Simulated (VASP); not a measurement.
Input of a VASP 6.6.1 run:

Contents of INCAR:

```
SYSTEM = Cu
  ALGO = Normal
  EDIFF = 1E-6
  ENCUT = 600
  GGA = PE
  GGA_COMPAT = .False.
  ISIF = 2
  ISMEAR = 0
  LASPH = .True.
  LCHARG = .True.
  LELF = .True.
  LREAL = .False.
  LVHAR = .True.
  LWAVE = .False.
  NBANDS = 12
  NELM = 120
  PREC = Accurate
  SIGMA = 0.1
```

The input KPOINTS:

```
k-points
0
Gamma
  20 20 20
  0 0 0
```

The input POSCAR:

```
Cu
1.0
    0.0000000000      1.8149014057      1.8149014057
    1.8149014057      0.0000000000      1.8149014057
    1.8149014057      1.8149014057      0.0000000000
Cu
1
Direct
    0.0000000000      0.0000000000      0.0000000000
```

Potentials or basis: VASP PAW PBE potentials, release 64 (Cu).

The run is started by

```sh
$ cat potpaw_PBE.64/Cu/POTCAR > POTCAR
$ mpirun -np 1 vasp_std > vasp.out
```

Problem. Estimate the band gap on the k mesh.

Solution. Zero (an odd number of electrons rules out a gap without spin polarisation).

Problem. Predict the pressure.

Solution. 0.6 GPa.

The PBE single point behind this needed 48 s (wall time) on one MPI rank of Intel Xeon 8481C. The host was shared, so the time is rough.
